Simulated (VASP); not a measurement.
Here is a VASP 6.6.1 calculation.

File INCAR:

```
  ALGO = Normal
  DIPOL = 0.5 0.5 0.294
  EDIFF = 1E-7
  EDIFFG = -0.005
  ENCUT = 500
  GGA = PS
  GGA_COMPAT = F
  IBRION = 2
  IDIPOL = 3
  ISIF = 3
  ISMEAR = -1
  LASPH = T
  LATTICE_CONSTRAINTS = .TRUE. .TRUE. .FALSE.
  LCHARG = F
  LDIPOL = T
  LREAL = F
  LWAVE = F
  NELM = 120
  NELMDL = -8
  NELMIN = 4
  NSW = 80
  PREC = Accurate
  SIGMA = 0.02
```

File KPOINTS:

```
k-points
0
Gamma
  6 6 1
```

POSCAR

```
TePdS
1.0
    4.0131658382      0.0000000000      0.0000000000
   -2.0065829191      3.4755035654      0.0000000000
    0.0000000000      0.0000000000     30.6553102384
Pd S Te
1 1 1
Direct
    0.3333333333      0.6666666667      0.2945200841
    0.6666666667      0.3333333333      0.3333345635
    0.6666666667      0.3333333333      0.2529062969
```

Potentials or basis: VASP PAW PBE potentials, release 64 (Pd, S, Te).

Run with:

```console
$ cat potpaw_PBE.64/Pd/POTCAR potpaw_PBE.64/S/POTCAR potpaw_PBE.64/Te/POTCAR > POTCAR
$ mpirun -np 1 vasp_std > vasp.out
```

Problem. What does it give for the space group after relaxing (to 0.1 Å)?

Solution. P3m1 (No. 156).

Problem. What does it give for the band gap on the k mesh?

Solution. 0.28 eV (least direct gap 0.84 eV).

Problem. What does it give for the relaxed cell?

Solution. a = 3.924 Å, b = 3.924 Å, c = 30.655 Å, α = 90.00°, β = 90.00°, γ = 120.00°.

Forces in eV/Å, atoms in the order of the input:
```
Pd   0.000  0.000  0.000
S    0.000  0.000  0.003
Te   0.000  0.000 -0.003
```

Caveat: the relaxation moved the vacuum too, so the length across it says nothing of the material; the PAW data sets were made with another functional, which shifts forces and pressure a little; spin-orbit coupling is left out, which moves the levels of the heavy elements.

Time and hardware: the PBEsol cell relaxation behind this (3 atoms in its input) took 11 min of wall time on one MPI rank of Intel Xeon 6975P-C (Granite Rapids). The host was shared with other jobs.
